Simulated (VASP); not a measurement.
Here is a VASP 6.6.1 calculation.

File INCAR:

```
  PREC = Accurate
  ENCUT = 520
  EDIFF = 1E-6
  ISMEAR = 0
  SIGMA = 0.1
  LREAL = False
  LASPH = True
  NELM = 100
  ALGO = Normal
  ISIF = 2
  LWAVE = False
  LCHARG = True
  GGA = PS
  LELF = True
  LVHAR = True
  NBANDS = 46
```

KPOINTS

```
regular mesh
0
Gamma
  12 12 6
```

POSCAR

```
GaP
1.0
    2.4121190797     -2.3106655772      0.0059134990
    2.4121190797      2.3106655772      0.0059134990
   -2.0273795758      0.0000000000      8.9313616545
Ga P
4 4
Direct
    0.0560741970      0.0560741970      0.3683559557
    0.9439258030      0.9439258030      0.6316440443
    0.2319987715      0.2319987715      0.1183643335
    0.7680012285      0.7680012285      0.8816356665
    0.5608957528      0.5608957528      0.3890226672
    0.4391042472      0.4391042472      0.6109773328
    0.7334083307      0.7334083307      0.1358327789
    0.2665916693      0.2665916693      0.8641672211
```

Potentials or basis: VASP PAW PBE potentials, release 64 (Ga_d, P).

Run with:

```console
$ cat potpaw_PBE.64/Ga_d/POTCAR potpaw_PBE.64/P/POTCAR > POTCAR
$ mpirun -np 1 vasp_std > vasp.out
```

Estimate the pressure.

42.7 GPa.

Predict the largest force.

0.021 eV/Å.

Estimate the band gap on the k mesh.

zero (band 36 reaches 12.92 eV, above the bottom of band 37 at 8.13 eV).

Stress tensor (GPa, compression positive):
```
42.81  0.00  0.03
 0.00 42.65  0.00
 0.03  0.00 42.76
```

Caveat: the PAW data sets were made with another functional, which shifts forces and pressure a little.

Run time: the PBEsol single point behind this (8 atoms in its input) took 12 min of wall time on one MPI rank of Intel Xeon Platinum 8488C (Sapphire Rapids). The host was shared with other jobs, which can slow a run.
